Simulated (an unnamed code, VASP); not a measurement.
**HfN: VASP beside the unnamed code**

```
CELL_PARAMETERS angstrom
0.00000 -2.23398 -2.23398
0.00000 2.23398 -2.23398
4.46795 0.00000 0.00000
ATOMIC_POSITIONS crystal
Hf 0.51410 0.48590 0.50000
Hf 0.98590 0.01410 0.00000
N 0.49219 0.50781 0.00000
N 0.00781 0.99219 0.50000
```

Change from the starting cell: mode 4 frozen in at -0.063 Å and mode 11 at +0.000 Å (largest displacements).

Alike in both runs: task single point; functional LDA; k mesh 14 × 14 × 10; occupations gaussian, width 0.15 eV; no spin polarisation.

```csv
,VASP,unnamed code
version,VASP 6.6.1,unnamed code
potentials or method,"VASP PAW LDA potentials, release 64 (Hf_pv, N), cutoff 520 eV","scalar-relativistic, plane waves, PAW"
valence electrons in the cell,30,62
```

The unnamed code gave:

| Quantity | Value |
| --- | --- |
| gap on the k mesh at the Fermi level (eV) | none |
| pressure (GPa) | 0.3 |
| traceless stress, the component that is largest in VASP (GPa) | 0.62 |
| rms of the force components (eV/Å) | 0.382 |

Task: Estimate VASP's values.

Result: gap on the k mesh at the Fermi level (eV): none; pressure (GPa): -0.9; traceless stress, the component that is largest in VASP (GPa): 0.60; rms of the force components (eV/Å): 0.386.

LDA's correlation is that of Perdew and Zunger in VASP and of Perdew and Wang (1992) in the unnamed code. Atom by atom the forces differ by 0.005 eV/Å (rms over components). A gap of «none» marks a metal or a gap that the smearing closes. VASP's potentials hold 30 valence electrons a cell and the unnamed code's 62, so a difference there can come from the potentials and not from the codes.

Spin-orbit coupling is off throughout.

Time and hardware:

|  | VASP | unnamed code |
| --- | --- | --- |
| wall time | not given | 37 s |
| run on | 1 core | 2 threads |
| processor | Intel Xeon Platinum 8259CL (Skylake/Cascade Lake) | Arm Neoverse N1 |
| launch command | `mpirun -np 1 vasp_std > vasp.out` | `dft run input.yaml --threads 2 --pin off --max-ram 4096MiB --backend cpu --events-out ev --progress --plain --runs-dir out` |

Each time is that of a single run on a host shared with other jobs, which can slow it. A run may also have computed things that aren't shown. The unnamed code was a development build.
